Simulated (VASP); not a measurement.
Wanted: the native input for a VASP 6.6.1 run.

| Property | Result |
| --- | --- |
| Task | single point |
| Functional | PBEsol |
| Potentials or basis | VASP PAW PBE potentials, release 64 (Sn_d) |
| Cutoff | 520 eV |
| k mesh | 16 × 16 × 16 |
| Occupations | gaussian, width 0.15 eV |
| Spin | no spin polarisation |
| Dipole correction | no |
| Further INCAR settings | ALGO = Fast; EDIFF = 1e-06; NBANDS = 21 |

The structure of Sn lies in POSCAR:

```
Sn
1.0
   -2.8960383485      2.8960383485      1.6472810486
    2.8960383485     -2.8960383485      1.6472810486
    2.8960383485      2.8960383485     -1.6472810486
Sn
2
Direct
    0.7500000000      0.2500000000      0.5000000000
    0.0000000000      0.0000000000      0.0000000000
```

This cell differs from its parent crystal: strain -0.015 along x and y, +0.030 along z.

These files were run (other wordings do the same):

INCAR

```
PREC     = Accurate       # precision mode
ENCUT    = 520            # plane-wave cutoff, eV
EDIFF    = 1E-6           # SCF threshold, eV
ISMEAR   = 0              # smearing method
SIGMA    = 0.15           # smearing width, eV
LREAL    = F              # projectors in reciprocal space
LASPH    = T              # aspherical terms in the spheres
NELM     = 100            # most SCF steps
ALGO     = Fast           # electronic algorithm
ISIF     = 2              # what is computed and relaxed
LWAVE    = F              # write WAVECAR
LCHARG   = F              # write CHGCAR
GGA      = PS             # functional
NBANDS   = 21             # bands
```

KPOINTS

```
regular mesh
0
Gamma
  16 16 16
```

Potentials or basis: VASP PAW PBE potentials, release 64 (Sn_d).

Command:

```console
$ cat potpaw_PBE.64/Sn_d/POTCAR > POTCAR
$ mpirun -np 1 vasp_std > vasp.out
```

It gave:

| Quantity | Value |
| --- | --- |
| Pressure | -1.3 GPa |
| Band gap on the k mesh | zero (bands 14 and 15 overlap by 4.61 eV) |

Caveat: the cell differs from its parent crystal (strain -0.015 along x and y, +0.030 along z); the PAW data sets were made with another functional, which shifts forces and pressure a little; spin-orbit coupling is left out, which moves the levels of the heavy elements.

Wall time 3.4 min on 1 thread of Intel(R) Xeon(R) 6975P-C (Granite Rapids), with other jobs on the host, peak memory 0.43 GiB.
